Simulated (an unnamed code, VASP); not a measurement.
Bi2Te3 in VASP and in the unnamed code

```
Bi Te
1.0
     2.19300    1.26613   10.26733
    -2.19300    1.26613   10.26733
     0.00000   -2.53226   10.26733
Bi Te
2 3
Direct
  0.40000 0.40000 0.40000
  0.60000 0.60000 0.60000
  0.00000 0.00000 0.00000
  0.20950 0.20950 0.20950
  0.79050 0.79050 0.79050
```

Change from the starting cell: zz strain of +1 %, crystal datasets.

Alike in both runs: task electric field gradients; functional PBE; k mesh 7 × 7 × 7; occupations fermi-dirac, width 0.08 eV; no spin polarisation.

|  | VASP | unnamed code |
| --- | --- | --- |
| version | VASP 6.6.1 | unnamed code |
| potentials or method | VASP PAW PBE potentials, release 64 (Bi_d, Te), cutoff 520 eV | all-electron PAW with datasets made for the crystal, scalar-relativistic |

```tsv
	VASP	unnamed code	unnamed code less VASP
pressure (GPa)	1.3	1.4	+0.03
traceless stress, the component that is largest in VASP (GPa)	-0.37	-0.37	-0.002
rms of the force components (eV/Å)	0.046	0.051	+0.0049
size of Vzz on the site where it differs most (V/Å²)	103.0	107.6	+4.60
```

Atom by atom the forces differ by 0.005 eV/Å (rms over components). The unnamed code ran all-electron here, and VASP with PAW potentials.

Spin-orbit coupling is off throughout.

Run times:

- unnamed code: 16 s of wall time on 2 threads of an Arm Neoverse V1, started by `dft run input.yaml --threads 2 --pin off --max-ram 6144MiB --backend cpu --events-out ev --progress --plain --runs-dir out`.

Each run was timed once on a shared host, so it is rough. A run may also have computed things that aren't shown. The unnamed code was a development build.
